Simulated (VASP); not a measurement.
# Fe (P6_3/mmc) in VASP: a series of runs, part 3 of 3

VASP 6.6.1.

## 5. Single point, LDA (9.56 Å³/atom)

This run uses another cell than the first one, of 9.56 Å³/atom.

INCAR reads:

```
PREC = Accurate
ENCUT = 520
EDIFF = 1E-6
ISMEAR = -1
SIGMA = 0.1
LREAL = F
LASPH = T
NELM = 80
ALGO = Normal
ISIF = 2
LWAVE = F
LCHARG = F
NBANDS = 15
```

KPOINTS reads:

```
Automatic mesh
0
Gamma
  17 17 9
```

POSCAR reads:

```
Fe
1.0
    2.4081101376      0.0000000000      0.0000000000
   -1.2040550688      2.0854845543      0.0000000000
    0.0000000000      0.0000000000      3.8057326330
Fe
2
Direct
    0.3333333333      0.6666666667      0.2500000000
    0.6666666667      0.3333333333      0.7500000000
```

Potentials or basis: VASP PAW LDA potentials, release 64 (Fe).

The run is started by

```bash
> cat potpaw_LDA.64/Fe/POTCAR > POTCAR
> mpirun -np 1 vasp_std > vasp.out
```

OUTCAR:

```text
PREC = Accurate
   ENCUT = 520
   EDIFF = 1E-6
   ISMEAR = -1
   LREAL = F
   LASPH = T
   NELM = 80
   ISIF = 2

 ion  position               nearest neighbor table
   1  0.333  0.667  0.250-   2 2.36   2 2.36   2 2.36   2 2.36   2 2.36   2 2.36
   2  0.667  0.333  0.750-   1 2.36   1 2.36   1 2.36   1 2.36   1 2.36   1 2.36

  LATTYP: Found a hexagonal cell.
 ALAT       =     2.4081101376
 C/A-ratio  =     1.5803814674

  Lattice vectors:

 A1 = (   2.4081101376,   0.0000000000,   0.0000000000)
[... 620 lines left out ...]
------------------------ aborting loop because EDIFF is reached ----------------------------------------

  FORCE on cell =-STRESS in cart. coord.  units (eV):
  Direction    XX          YY          ZZ          XY          YZ          ZX
  --------------------------------------------------------------------------------------
  -------------------------------------------------------------------------------------
  Total       -0.0350657     -0.0350657     -0.0348132      0.0000000     -0.0000000      0.0000000
  in kB       -2.9394881     -2.9394881     -2.9183179      0.0000000     -0.0000000      0.0000000
  external PRESSURE =      -2.9324313 kB  Pullay stress =       0.0000000 kB

 VOLUME and BASIS-vectors are now :
 -----------------------------------------------------------------------------
  energy-cutoff  :      520.00
  volume of cell :       19.11
      direct lattice vectors                 reciprocal lattice vectors
     2.408110138  0.000000000  0.000000000     0.415263399  0.239752435  0.000000000
    -1.204055069  2.085484554  0.000000000     0.000000000  0.479504870  0.000000000
     0.000000000  0.000000000  3.805732633     0.000000000  0.000000000  0.262761496

 POSITION                                       TOTAL-FORCE (eV/Angst)
 -----------------------------------------------------------------------------------
     -0.00000      1.39032      0.95143        -0.000000      0.000000      0.000000
      1.20406      0.69516      2.85430         0.000000     -0.000000      0.000000
 -----------------------------------------------------------------------------------
    total drift:                                0.000000     -0.000000     -0.000000

  FREE ENERGIE OF THE ION-ELECTRON SYSTEM (eV)
  ---------------------------------------------------
  free  energy   TOTEN  =       -18.8618571815 eV

  energy  without entropy=      -18.7832246667  energy(sigma->0) =      -18.82254092
```

Run time: 53 s. Hardware: 1 thread of Intel Xeon 8259CL, shared host; peak memory 0.15 GiB.

Results:

* Free energy: -18.8619 eV
* Pressure: -0.3 GPa
* Band gap on the k mesh: zero (bands 8 and 9 overlap by 2.08 eV)

Caveat: the run has no spin polarisation. Spin polarisation is off, so any magnetic state and its effect on volume and gap are missing.

## 6. Single point, LDA (9.94 Å³/atom)

This run uses another cell than the first one, of 9.94 Å³/atom.

INCAR reads:

```
SYSTEM = Fe
PREC = Accurate ; ENCUT = 520
EDIFF = 1E-7 ; ISMEAR = -1
SIGMA = 0.1 ; LREAL = .False.
LASPH = .True. ; NELM = 60
ALGO = Normal ; ISIF = 2
LWAVE = .False. ; LCHARG = .False.
NBANDS = 15
```

KPOINTS reads:

```
Automatic mesh
0
Gamma
  17 17 9
  0 0 0
```

POSCAR reads:

```
Fe
1.0
    2.4397994314      0.0000000000      0.0000000000
   -1.2198997157      2.1129282877      0.0000000000
    0.0000000000      0.0000000000      3.8558138056
Fe
2
Direct
    0.3333333333      0.6666666667      0.2500000000
    0.6666666667      0.3333333333      0.7500000000
```

Potentials or basis: VASP PAW LDA potentials, release 64 (Fe).

The run is started by

```bash
> cat potpaw_LDA.64/Fe/POTCAR > POTCAR
> mpirun -np 1 vasp_std > vasp.out
```

Run time: 55 s. Hardware: 1 thread of Intel Xeon 8259CL, shared host; peak memory 0.15 GiB.

It converged, with:

```yaml
Free_energy: -18.8298 eV
Pressure: -12.7 GPa
Band_gap_on_the_k_mesh: zero (bands 8 and 9 overlap by 1.96 eV)
```

Stress tensor (GPa, compression positive):
```
-12.51   0.00   0.00
  0.00 -12.51   0.00
  0.00   0.00 -12.96
```

Levels at points of the mesh, in eV from the Fermi level:
| k point | band 5 | band 6 | band 7 | band 8 | band 9 | band 10 | band 11 | band 12 |
| --- | --- | --- | --- | --- | --- | --- | --- | --- |
| (0.00, 0.00, 0.00) | -1.59 | -1.24 | -1.24 | -0.88 | -0.88 | 0.62 | 0.75 | 0.75 |

Caveat: the cell stands under tension; the run has no spin polarisation.

## 7. The runs side by side

```tsv
cell	gap on the mesh (eV)	pressure (GPa)
a = 2.308, b = 2.308, c = 3.647 Å, angles 90.0, 90.0, 120.0°, 2 atoms	none	59.1
a = 2.342, b = 2.342, c = 3.701 Å, angles 90.0, 90.0, 120.0°, 2 atoms	none	34.6
a = 2.376, b = 2.376, c = 3.754 Å, angles 90.0, 90.0, 120.0°, 2 atoms	none	15.2
a = 2.408, b = 2.408, c = 3.806 Å, angles 90.0, 90.0, 120.0°, 2 atoms	none	-0.3
a = 2.440, b = 2.440, c = 3.856 Å, angles 90.0, 90.0, 120.0°, 2 atoms	none	-12.7
```

Alike in all rows: task single point; level LDA; potentials or basis VASP PAW LDA potentials, release 64 (Fe); no spin polarisation; k mesh 17 × 17 × 9; cutoff (eV) 520; smearing fermi-dirac 0.1 eV.

Caveats: the run has no spin polarisation; the cell stands under pressure (at least some runs); the cell stands under tension (at least some runs).

Absolute energies hang on the potentials; compare differences alone.
